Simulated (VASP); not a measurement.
Al8H: relaxation of the atoms with PBE

The system is Al8H, a slab with vacuum.

```
Al H
1.0
     2.85354    0.00000    0.00000
    -1.42677    2.47124    0.00000
     0.00000    0.00000   31.97493
Al H
8 1
Direct
  0.33333 0.66667 0.12510
  0.00000 0.00000 0.19845
  0.66667 0.33333 0.27180
  0.00000 0.00000 0.34515
  0.33333 0.66667 0.41792
  0.00000 0.00000 0.49166
  0.66667 0.33333 0.56541
  0.00000 0.00000 0.64034
  0.00000 0.00000 0.68788
```

- Program: VASP 6.6.1
- Task: relaxation of the atoms
- Functional: PBE
- Potentials or basis: VASP PAW PBE potentials, release 64 (Al, H)
- Cutoff: 520 eV
- k mesh: 9 × 9 × 1
- Occupations: gaussian, width 0.1 eV
- Spin: no spin polarisation
- Dipole correction: yes
- Atoms held fixed (from 0): [0, 1, 2, 3, 4, 5, 6]
- Further INCAR settings: ALGO = Normal; EDIFF = 1e-07; IBRION = 2; EDIFFG = -0.025; NSW = 50
- Atoms held along some axes (from 0): atom 8 along a and b

* Energy gained by relaxing: 6.5 meV/atom
* Ionic steps: 10

Step by step:
| step | energy change (eV) | largest force on free atoms (eV/Å) | pressure (GPa) |
| --- | --- | --- | --- |
| 1 | 0.0000 | 1.3906 | 0.25 |
| 2 | -0.0497 | 0.4081 | -0.21 |
| 3 | -0.0563 | 0.0477 | -0.11 |
| 4 | -0.0563 | 0.0682 | -0.11 |
| 5 | -0.0565 | 0.0671 | -0.11 |
| 6 | -0.0570 | 0.0637 | -0.09 |
| 7 | -0.0579 | 0.0569 | -0.06 |
| 8 | -0.0588 | 0.0436 | 0.00 |
| 9 | -0.0573 | 0.2087 | 0.08 |
| 10 | -0.0588 | 0.0061 | 0.02 |

Final structure:
```
Al H
1.0
     2.85354    0.00000    0.00000
    -1.42677    2.47124    0.00000
     0.00000    0.00000   31.97493
Al H
8 1
Direct
  0.33333 0.66667 0.12510
  0.00000 0.00000 0.19845
  0.66667 0.33333 0.27180
  0.00000 0.00000 0.34515
  0.33333 0.66667 0.41792
  0.00000 0.00000 0.49166
  0.66667 0.33333 0.56541
  0.00000 0.00000 0.63736
  0.00000 0.00000 0.68761
```

Levels at points of the mesh, in eV from the Fermi level:
```tsv
k point	band 8	band 9	band 10	band 11	band 12	band 13	band 14	band 15
(0.00, 0.00, 0.00)	-5.62	-4.37	-2.89	-1.33	0.33	2.00	3.43	4.40
```

It took 15 min on 1 thread of Intel Xeon 8481C, on a shared host, peak memory 0.39 GiB.

Caveat: the highest band is partly filled, so the run has too few bands.
